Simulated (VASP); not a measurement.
A run of VASP 6.6.1 is set up as follows.

File INCAR:

```
ALGO = Normal
DIPOL = 0.5 0.5 0.392
EDIFF = 1E-6
ENCUT = 400
GGA = PE
GGA_COMPAT = False
IDIPOL = 3
ISIF = 2
ISMEAR = 0
IVDW = 12
LASPH = True
LCHARG = False
LDIPOL = True
LREAL = False
LWAVE = False
NBANDS = 26
NELM = 120
NELMDL = -8
PREC = Accurate
SIGMA = 0.05
```

KPOINTS

```
k-points
0
Gamma
  6 6 1
```

Contents of POSCAR:

```
InSb
1.0
    4.6453220799      0.0000000000      0.0000000000
   -2.3226610400      4.0229669299      0.0000000000
    0.0000000000      0.0000000000     19.0491156800
In Sb
2 2
Direct
    0.3333333333      0.6666666667      0.2768925303
    0.6666666667      0.3333333333      0.5485354730
    0.6666666667      0.3333333333      0.2362314385
    0.3333333333      0.6666666667      0.5078743813
```

Potentials or basis: VASP PAW PBE potentials, release 64 (In_d, Sb).

Run with:

```sh
$ cat potpaw_PBE.64/In_d/POTCAR potpaw_PBE.64/Sb/POTCAR > POTCAR
$ mpirun -np 1 vasp_std > vasp.out
```

Question: What does it give for the band gap on the k mesh?

Answer: 0.06 eV.

Question: What does it give for the largest force?

Answer: 0.186 eV/Å.

Question: Predict the dispersion energy per atom.

Answer: -0.178 eV.

Forces on the atoms (eV/Å):
```
In   0.000  0.000  0.186
In   0.000  0.000 -0.069
Sb   0.000  0.000 -0.020
Sb   0.000  0.000 -0.097
```

Caveat: semilocal functionals underestimate gaps, and a narrow one can read as zero; spin-orbit coupling is left out, which moves the levels of the heavy elements.

Cost: the PBE+D3(BJ) single point behind this (4 atoms in its input) took 80 s on one MPI rank of Intel Xeon 8481C. The host was shared with other jobs, which can slow a run.
